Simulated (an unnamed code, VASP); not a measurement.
## Hf5C4 in VASP and in the unnamed code

The input INCAR:

```
PREC     = Accurate       # precision mode
ENCUT    = 520            # plane-wave cutoff, eV
EDIFF    = 1E-7           # SCF threshold, eV
ISMEAR   = 0              # smearing method
SIGMA    = 0.1            # smearing width, eV
LREAL    = F              # projectors in reciprocal space
LASPH    = T              # aspherical terms in the spheres
NELM     = 150            # most SCF steps
ALGO     = Normal         # electronic algorithm
ISIF     = 2              # what is computed and relaxed
LWAVE    = F              # write WAVECAR
LCHARG   = F              # write CHGCAR
MAGMOM   = 0 0 0 0 0 0 0 0 0 0 0 0 0 0 0 0 0 0 0 0 0 0 0 0 0 0 0 # initial moments
LORBIT   = 11             # projections on sites
LSORBIT  = T              # spin-orbit coupling
GGA_COMPAT= F            
LORBMOM  = T            
LMAXMIX  = 4              # l up to which the mixer works
LDIPOL   = T            
IDIPOL   = 3            
DIPOL    = 0.5 0.5 0.500
GGA      = PE             # functional
NBANDS   = 85             # bands
KPAR     = 2
```

File KPOINTS:

```
Automatic mesh
0
Gamma
  12 12 1
```

The input POSCAR:

```
Hf5C4
1.0
    3.2891025626      0.0000000000      0.0000000000
   -1.6445512813      2.8484463749      0.0000000000
    0.0000000000      0.0000000000     25.7421639869
Hf C
5 4
Direct
    0.3333333333      0.6666666667      0.2968193795
    0.0000000000      0.0000000000      0.3983952510
    0.6666666667      0.3333333333      0.5000000003
    0.3333333333      0.6666666667      0.6016047511
    0.0000000000      0.0000000000      0.7031806219
    0.6666666667      0.3333333333      0.3408224584
    0.3333333333      0.6666666667      0.4475315372
    0.0000000000      0.0000000000      0.5524684620
    0.6666666667      0.3333333333      0.6591775386
```

Input for the unnamed code:

```yaml
crystal:
  lattice:
    - [3.2891025626, 0.0, 0.0]
    - [-1.6445512813, 2.8484463749, 0.0]
    - [0.0, 0.0, 25.7421639869]
  atoms:
    - { symbol: Hf, position: [0.3333333333, 0.6666666667, 0.2968193795] }
    - { symbol: C, position: [0.6666666667, 0.3333333333, 0.3408224584] }
    - { symbol: Hf, position: [0.0, 0.0, 0.398395251] }
    - { symbol: C, position: [0.3333333333, 0.6666666667, 0.4475315372] }
    - { symbol: Hf, position: [0.6666666667, 0.3333333333, 0.5000000003] }
    - { symbol: C, position: [0.0, 0.0, 0.552468462] }
    - { symbol: Hf, position: [0.3333333333, 0.6666666667, 0.6016047511] }
    - { symbol: C, position: [0.6666666667, 0.3333333333, 0.6591775386] }
    - { symbol: Hf, position: [0.0, 0.0, 0.7031806219] }
basis:
  ecutwfc: 420
kpoints:
  mp_grid: { grid: [12, 12, 1] }
  band_path:
    path:
      - [0.5, 0, 0]
      - [0, 0, 0]
      - [0.3333333333333, 0.3333333333333, 0]
      - [0.5, 0, 0]
    npoints: 12
hamiltonian:
  xc: pbe
scf:
  occupations: { method: gaussian, width: 0.1 }
  n_extra_bands: 48
output:
  forces: true
  eigenvalues: true
  populations: true
  fatbands: true
  write_density: true
  write_potential: true
  elf: true
  volumetric_format: npy
magnetization:
  noncollinear: true
  spin_orbit: true
efield:
  axis: 3
  dipole_correction: true
  ramp_width: 0.04
```

Alike in both runs: task single point; functional PBE; k mesh 12 × 12 × 1; occupations gaussian, width 0.1 eV; non-collinear spin, spin-orbit coupling.

```csv
,VASP,unnamed code
version,VASP 6.6.1,unnamed code
potentials or method,"VASP PAW PBE potentials, release 64 (Hf_pv, C)","plane waves, PAW"
plane-wave cutoff (eV),520,420
valence electrons in the cell,66,146
```

|  | VASP | unnamed code | unnamed code less VASP |
| --- | --- | --- | --- |
| rms of the force components (eV/Å) | 0.025 | 0.010 | -0.0150 |

The functional is the same, so the differences come from potentials, cutoffs and numerics. VASP's potentials hold 66 valence electrons a cell and the unnamed code's 146, so a difference there can come from the potentials and not from the codes. The unnamed code's warnings: xc potential rough in thin density.

How long it took:

- unnamed code: 16 min of wall time on 2 threads of an Arm Neoverse V1, started by `dft run input.yaml --threads 2 --pin off --max-ram 5632MiB --backend cpu --events-out ev --progress --plain --runs-dir out`.

Each time is that of a single run on a host shared with other jobs, which can slow it. A run may also have computed things that aren't shown. The unnamed code was a development build. These times show the scale of the cost.
